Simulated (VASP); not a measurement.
Here is a VASP 6.6.1 calculation.

Contents of INCAR:

```
PREC = Accurate
ENCUT = 650
EDIFF = 1E-6
ISMEAR = -1
SIGMA = 0.01
LREAL = False
LASPH = True
NELM = 120
ALGO = Normal
ISIF = 2
LWAVE = False
LCHARG = False
GGA = PE
NELECT = 194.0
NBANDS = 116
GGA_COMPAT = False
```

The input KPOINTS:

```
Automatic mesh
0
Gamma
  1 1 1
  0.25 0.25 0.25
```

The input POSCAR:

```
LiZr8O16
1.0
   -0.8918264800      5.2417205100      5.3046396200
    4.2974452700      0.0000000000      5.2928975700
    5.1892717500      5.2417205100     -0.0117420500
Zr O Li
8 16 1
Direct
    0.0006001810      0.7792016366      0.9494247184
    0.5153442768      0.2718307613      0.4423456630
    0.0549389251      0.2272128620      0.4939175037
    0.5665855163      0.7165863628      0.9721638284
    0.4347038581      0.2871438391      0.0004460122
    0.9514526563      0.7551713786      0.5131311546
    0.4894759097      0.7052361064      0.5734754608
    0.9981429744      0.2071835535      0.0583454419
    0.4507221892      0.3748550435      0.6986115055
    0.9471668734      0.8737408933      0.2029436654
    0.3103397956      0.0154230548      0.0560740558
    0.8004710975      0.5160751599      0.5603500272
    0.3598867898      0.6585509962      0.8945364453
    0.8687602269      0.1508955914      0.3927618224
    0.3982842355      0.0705523322      0.3739213776
    0.8946892923      0.5738086094      0.8702451376
    0.1108257806      0.4125426303      0.1343643239
    0.6108507749      0.9071987666      0.6403796155
    0.1328944447      0.8356176225      0.6123820332
    0.6300961771      0.3413211853      0.1046850827
    0.2015519815      0.4619162012      0.4543299934
    0.6915936389      0.9689535196      0.9609690995
    0.0510612811      0.1104621728      0.8069852308
    0.5547974938      0.6087148282      0.3056537629
    0.5096684829      0.9000893494      0.2099597370
```

Potentials or basis: VASP PAW PBE potentials, release 64 (Zr_sv, O, Li_sv).

Run with:

```console
$ cat potpaw_PBE.64/Zr_sv/POTCAR potpaw_PBE.64/O/POTCAR potpaw_PBE.64/Li_sv/POTCAR > POTCAR
$ mpirun -np 1 vasp_std > vasp.out
```

Task: What does it give for the largest force?

Result: 0.160 eV/Å.

Forces on the atoms (eV/Å):
```
Zr  -0.065  0.105  0.077
Zr   0.016  0.099  0.074
Zr   0.050  0.049 -0.113
Zr   0.055  0.006 -0.063
Zr  -0.094 -0.014  0.083
Zr  -0.031 -0.071  0.102
Zr  -0.025 -0.064 -0.013
Zr   0.050 -0.115 -0.100
O   -0.048  0.031 -0.054
O   -0.055  0.080 -0.072
O    0.057  0.116  0.037
O    0.017  0.105  0.021
O    0.046  0.042  0.059
O    0.000  0.023  0.066
O    0.075 -0.015  0.013
O    0.008 -0.014  0.085
O    0.005  0.011 -0.068
O   -0.014  0.012 -0.089
O    0.017 -0.010 -0.039
O   -0.038 -0.005 -0.045
O   -0.039 -0.097 -0.016
O   -0.002 -0.076 -0.036
O    0.042 -0.085  0.084
O    0.002 -0.041 -0.020
Li  -0.029 -0.071  0.028
```

Caveat: the k points lie up to 0.55 Å⁻¹ apart; the cell carries a net charge on a neutralising background, which shifts energy and pressure.

Cost: the PBE single point behind this (25 atoms in its input) took 3.9 min of wall time on one MPI rank of Intel Xeon 8481C. The host was shared with other jobs.
